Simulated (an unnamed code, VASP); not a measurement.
Ta3AsAu2O13: VASP beside the unnamed code

```xyz
19
Lattice="5.7238 -0.0075 -0.0040 1.3028 6.2550 0.0056 0.2757 1.3007 8.3675" Properties=species:S:1:pos:R:3 pbc="T T T"
Ta    1.8016    2.6675    4.8901
Ta    0.6106    1.9943    8.3559
Ta    4.2828    4.5395    4.2252
As    4.7578    6.6860    6.9518
Au    3.4916    0.8150    1.5556
Au    1.4492    5.7148    3.7432
O     4.8936    5.2811    5.9496
O     3.3221    1.7411    5.8246
O     6.2809    6.7422    7.6940
O     3.3672    6.6706    7.9235
O     4.5687    1.8638    0.2577
O     1.7240    1.5064    0.9269
O     0.9962    1.2256    4.1088
O     3.3758    2.9946    3.6400
O     0.9058    2.6910    6.5776
O     6.1615    3.9169    3.8186
O     4.0664    5.7780    2.9290
O     2.4385    4.7506    5.2300
O     6.5613    6.2408    1.8957
```

Alike in both runs: task single point; functional PBE; k mesh 4 × 4 × 3; occupations fermi-dirac, width 0.05 eV; no spin polarisation; Hubbard terms Au d U = 3.0 eV, Ta d U = 3.0 eV.

|  | VASP | unnamed code |
| --- | --- | --- |
| version | VASP 6.6.1 | unnamed code |
| potentials or method | VASP PAW PBE potentials, release 64 (Ta_pv, As, Au, O), cutoff 520 eV | all-electron LAPW, scalar-relativistic |

```csv
,VASP,unnamed code,unnamed code less VASP
gap on the k mesh at the Fermi level (eV),1.40,1.43,+0.030
least direct gap on the mesh (eV),1.41,1.45,+0.041
pressure (GPa),2.6,1.1,-1.43
"traceless stress, the component that is largest in VASP (GPa)",0.39,0.14,-0.254
rms of the force components (eV/Å),0.286,0.068,-0.2177
```

The programs project onto different local orbitals, so the same U acts differently, and such runs can settle in different states. Atom by atom the forces differ by 0.297 eV/Å (rms over components). The unnamed code ran all-electron here, and VASP with PAW potentials.

Neither program's run includes spin-orbit coupling. Noted on the unnamed code's run: U is the effective U less J, on atomic orbitals that reach past the spheres.

Time and hardware:

- unnamed code: 9.4 min of wall time on 8 threads of an Intel Xeon Platinum 8488C (Sapphire Rapids), started by `dft run input.yaml --threads 8 --pin off --max-ram 24576MiB --backend cpu --events-out ev --progress --plain --runs-dir out`.

Each run was timed once on a host shared with other jobs, which can slow it. A time includes anything else that the run computed. The unnamed code was a development build.
